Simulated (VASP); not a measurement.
Wanted: the native input for a VASP 6.6.1 run.

```yaml
Task: single point
Functional: PBE
Potentials_or_basis: VASP PAW PBE potentials, release 64 (W_sv, F)
Cutoff: 520 eV
k_mesh: 1 × 1 × 1
Occupations: methfessel-paxton, width 0.1 eV
Spin: no spin polarisation
Dipole_correction: no
Further_INCAR_settings: LREAL = Auto; ALGO = Normal; EDIFF = 1e-07; NBANDS = 250
```

The structure of W32F (a cell with a defect) lies in POSCAR:

```
W32F
1.0
    0.0000000000      6.3684112200      6.3684112200
    6.3684112200      0.0000000000      6.3684112200
    6.3684112200      6.3684112200      0.0000000000
W F
32 1
Direct
    0.0028525168      0.0003876948      0.0036326172
    0.1261380543      0.1240461667      0.1300757711
    0.2472293239      0.2503550642      0.2523868112
    0.4025157000      0.3646505258      0.3523378787
   -0.0034514103      0.0078416733      0.5038448192
    0.1247914861      0.1253409167      0.6272252783
    0.2589338915      0.2352812104      0.7687437778
    0.3744423715      0.3786018077      0.8789308364
   -0.0012434813      0.5017197994      0.0054886531
    0.1266167451      0.6264151862      0.1251209246
    0.2521650918      0.7534127170      0.2506089737
    0.3721615044      0.8786875261      0.3799670619
   -0.0376374094      0.5073641429      0.4966556635
    0.1154847692      0.6516663822      0.6393714789
    0.2461548015      0.7577313765      0.7572215162
    0.3762412503      0.8739478039      0.8799701851
    0.4970106971     -0.0002521037      0.0042721016
    0.6269564515      0.1256766362      0.1254104788
    0.7570922061      0.2467952282      0.2462900786
    0.8652358194      0.3777583477      0.3734343493
    0.5019459155     -0.0014659857      0.5022974945
    0.6279495563      0.1250932097      0.6254223954
    0.7457258704      0.2517400250      0.7522797813
    0.8733280261      0.3767924082      0.8786866624
    0.5042116297      0.5001787557     -0.0038309398
    0.6267979347      0.6240481123      0.1253322018
    0.7459786807      0.7526550712      0.2513675617
    0.8741319943      0.8789005305      0.3776136491
    0.4992793948      0.5008411658      0.5031811529
    0.6124074538      0.6305900108      0.6262595744
    0.7459566187      0.7516263216      0.7536676471
    0.8740246676      0.8786047739      0.8783428561
    0.1784580896      0.4535566879      0.5504494573
```

One way to write it, as run:

INCAR

```
ALGO = Normal
EDIFF = 1E-7
ENCUT = 520
GGA = PE
ISIF = 2
ISMEAR = 1
LASPH = T
LCHARG = F
LREAL = Auto
LWAVE = F
NBANDS = 250
NELM = 100
PREC = Accurate
SIGMA = 0.1
```

KPOINTS

```
k-points
0
Gamma
  1 1 1
```

Potentials or basis: VASP PAW PBE potentials, release 64 (W_sv, F).

Run with:

```sh
$ cat potpaw_PBE.64/W_sv/POTCAR potpaw_PBE.64/F/POTCAR > POTCAR
$ mpirun -np 1 vasp_gam > vasp.out
```

It gave:

```yaml
Pressure: -3.1 GPa
Largest_force: 0.120 eV/Å
```

Caveat: the k points lie up to 0.85 Å⁻¹ apart; an odd number of electrons without spin polarisation forces a metal; a magnetic or distorted state may lie lower.

Wall time 7.2 min on 1 thread of Intel(R) Xeon(R) Platinum 8375C CPU @ 2.90GHz (Ice Lake), with other jobs on the host, peak memory 0.7 GiB.
